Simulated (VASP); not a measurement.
Here is a VASP 6.6.1 calculation.

File INCAR:

```
PREC = Accurate
ENCUT = 420
EDIFF = 1E-6
ISMEAR = 0
SIGMA = 0.04
LREAL = F
LASPH = T
NELM = 120
ALGO = Normal
ISIF = 2
LWAVE = F
LCHARG = T
LDIPOL = T
IDIPOL = 3
DIPOL = 0.5 0.5 0.652
GGA = PS
IVDW = 13
LELF = T
LVHAR = T
LVACPOTAV = T
NBANDS = 11
GGA_COMPAT = F
NELMDL = -8
```

Contents of KPOINTS:

```
Automatic mesh
0
Gamma
  12 12 1
```

Contents of POSCAR:

```
BAs
1.0
    3.3030855975      0.0000000000      0.0000000000
   -1.6515427988      2.8605560383      0.0000000000
    0.0000000000      0.0000000000     21.5600000000
B As
1 1
Direct
    0.0000000000      0.0000000000      0.6522413076
    0.3333333333      0.6666666667      0.6514979469
```

Potentials or basis: VASP PAW PBE potentials, release 64 (B, As).

Command:

```bash
$ cat potpaw_PBE.64/B/POTCAR potpaw_PBE.64/As/POTCAR > POTCAR
$ mpirun -np 1 vasp_std > vasp.out
```

Estimate the band gap on the k mesh.

0.69 eV.

Estimate the ionisation potential of the upper face.

4.87 eV.

Predict the dispersion energy per atom.

-0.078 eV.

Forces in eV/Å, atoms in the order of the input:
```
B    0.000  0.000 -0.016
As   0.000  0.000  0.016
```

Caveat: semilocal functionals underestimate gaps, and a narrow one can read as zero; the PAW data sets were made with another functional, which shifts forces and pressure a little.

Timing: the PBEsol+D4 single point behind this (2 atoms in its input) needed 53 s of wall time on one MPI rank of Intel Xeon Platinum 8488C (Sapphire Rapids). The host was shared, so the time is rough.
